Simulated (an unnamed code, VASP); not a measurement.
**NaTa3O3: VASP beside the unnamed code**

File INCAR:

```
SYSTEM = NaTa3O3
ALGO = Fast ; EDIFF = 1E-6
EDIFFG = -0.01 ; ENCUT = 600
GGA = PE ; IBRION = 2
ISIF = 3 ; ISMEAR = 0
LASPH = .True. ; LCHARG = .False.
LREAL = .False. ; LWAVE = .False.
NELM = 60 ; NSW = 100
PREC = Accurate ; SIGMA = 0.1
```

Contents of KPOINTS:

```
k-points
0
Gamma
  12 12 4
  0 0 0
```

The input POSCAR:

```
NaTa3O3
1.0
    2.5384083069     -1.4865788435      0.0000000000
    2.5384083069      1.4865788435      0.0000000000
   -0.7567195462      0.0000000000     11.9393180231
Na Ta O
1 3 3
Direct
    0.9708557184      0.9708557184      0.9929626411
    0.5600417454      0.5600417454      0.4490687754
    0.9303309287      0.9303309287      0.7379758261
    0.0173459403      0.0173459403      0.2444239820
    0.5787207651      0.5787207651      0.6297349645
    0.6132038613      0.6132038613      0.8492436146
    0.3278879847      0.3278879847      0.1305901963
```

Input for the unnamed code:

```yaml
crystal:
  lattice:
    - [2.5384083069, -1.4865788435, 0.0]
    - [2.5384083069, 1.4865788435, 0.0]
    - [-0.7567195462, 0.0, 11.9393180231]
  atoms:
    - { symbol: Na, position: [0.9708557184, 0.9708557184, 0.9929626411] }
    - { symbol: Ta, position: [0.5600417454, 0.5600417454, 0.4490687754] }
    - { symbol: Ta, position: [0.9303309287, 0.9303309287, 0.7379758261] }
    - { symbol: Ta, position: [0.0173459403, 0.0173459403, 0.244423982] }
    - { symbol: O, position: [0.5787207651, 0.5787207651, 0.6297349645] }
    - { symbol: O, position: [0.6132038613, 0.6132038613, 0.8492436146] }
    - { symbol: O, position: [0.3278879847, 0.3278879847, 0.1305901963] }
basis:
  ecutwfc: 420
kpoints:
  mp_grid: { grid: [12, 12, 4] }
hamiltonian:
  xc: pbe
scf:
  occupations: { method: gaussian, width: 0.1 }
output:
  forces: true
  stress: true
  eigenvalues: true
relax:
  adjacent_minimum: "off"
  f_tol: 0.01
  max_steps: 80
  cell: { stress_tol: 0.05 }
```

Alike in both runs: task relaxation of cell and atoms; functional PBE; k mesh 12 × 12 × 4; occupations gaussian, width 0.1 eV; no spin polarisation.

|  | VASP | unnamed code |
| --- | --- | --- |
| version | VASP 6.6.1 | unnamed code |
| potentials or method | VASP PAW PBE potentials, release 64 (Na_pv, Ta_pv, O) | scalar-relativistic, plane waves, PAW |
| plane-wave cutoff (eV) | 600 | 420 |
| valence electrons in the cell | 58 | 66 |

|  | VASP | unnamed code | unnamed code less VASP |
| --- | --- | --- | --- |
| gap on the k mesh at the Fermi level, each at its own relaxed structure (eV) | none | none | - |
| relaxed volume (Å³/atom) | 12.88 | 12.86 | -0.013 |
| relaxed length of the cell vector where the two differ most in proportion (Å) | 2.943 | 2.942 | -0.0011 |

A gap of «none» marks a metal or a gap that the smearing closes. VASP's potentials hold 58 valence electrons a cell and the unnamed code's 66, so a difference there can come from the potentials and not from the codes.

Neither program's run includes spin-orbit coupling.

Run times:

|  | VASP | unnamed code |
| --- | --- | --- |
| wall time | not given | 106 s |
| run on | 1 core | 1 thread |
| processor | virtual AMD Turin | Intel Xeon 6975P-C (Granite Rapids) |
| launch command | `mpirun -np 1 vasp_std > vasp.out` | `dft run input.yaml --threads 1 --pin off --max-ram 2560MiB --backend cpu --events-out ev --progress --plain --runs-dir out` |

Each time is that of a single run on a host shared with other jobs, which can slow it. The unnamed code's time covers its whole relaxation, of 4 steps. The unnamed code was a development build. These times show the scale of the cost.
